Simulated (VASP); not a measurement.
A run of VASP 6.6.1 is set up as follows.

INCAR

```
PREC = Accurate
ENCUT = 600
EDIFF = 1E-6
ISMEAR = 0
SIGMA = 0.1
LREAL = False
LASPH = True
NELM = 120
ALGO = Normal
ISIF = 2
LWAVE = False
LCHARG = True
GGA = PE
IVDW = 12
LELF = True
LVHAR = True
NBANDS = 29
GGA_COMPAT = False
```

The input KPOINTS:

```
Automatic mesh
0
Gamma
  12 12 8
```

The input POSCAR:

```
Y2Si3O
1.0
    5.6138725910      0.0000000000      0.0000000000
   -2.8069362955      4.8617562774      0.0000000000
    0.0000000000      0.0000000000      4.8444618380
Y Si O
2 3 1
Direct
    0.3333333333      0.6666666667      0.5000000000
    0.6666666667      0.3333333333      0.5000000000
    0.5000000000      0.0000000000      0.0000000000
    0.0000000000      0.5000000000      0.0000000000
    0.5000000000      0.5000000000      0.0000000000
    0.0000000000      0.0000000000      0.0000000000
```

Potentials or basis: VASP PAW PBE potentials, release 64 (Y_sv, Si, O).

Launch:

```console
$ cat potpaw_PBE.64/Y_sv/POTCAR potpaw_PBE.64/Si/POTCAR potpaw_PBE.64/O/POTCAR > POTCAR
$ mpirun -np 1 vasp_std > vasp.out
```

Q: Predict the pressure.

A: -2.3 GPa.

Q: Estimate the band gap on the k mesh.

A: Zero (bands 20 and 21 overlap by 1.02 eV).

Q: Estimate the dispersion energy per atom.

A: -0.287 eV.

Stress tensor (GPa, compression positive):
```
-2.06  0.00  0.00
 0.00 -2.06  0.00
 0.00  0.00 -2.87
```

Caveat: three body term missing.

The PBE+D3(BJ) single point behind this (6 atoms in its input) took 8.4 min of wall time on one MPI rank of virtual AMD Turin. The host was shared, so the time is rough.
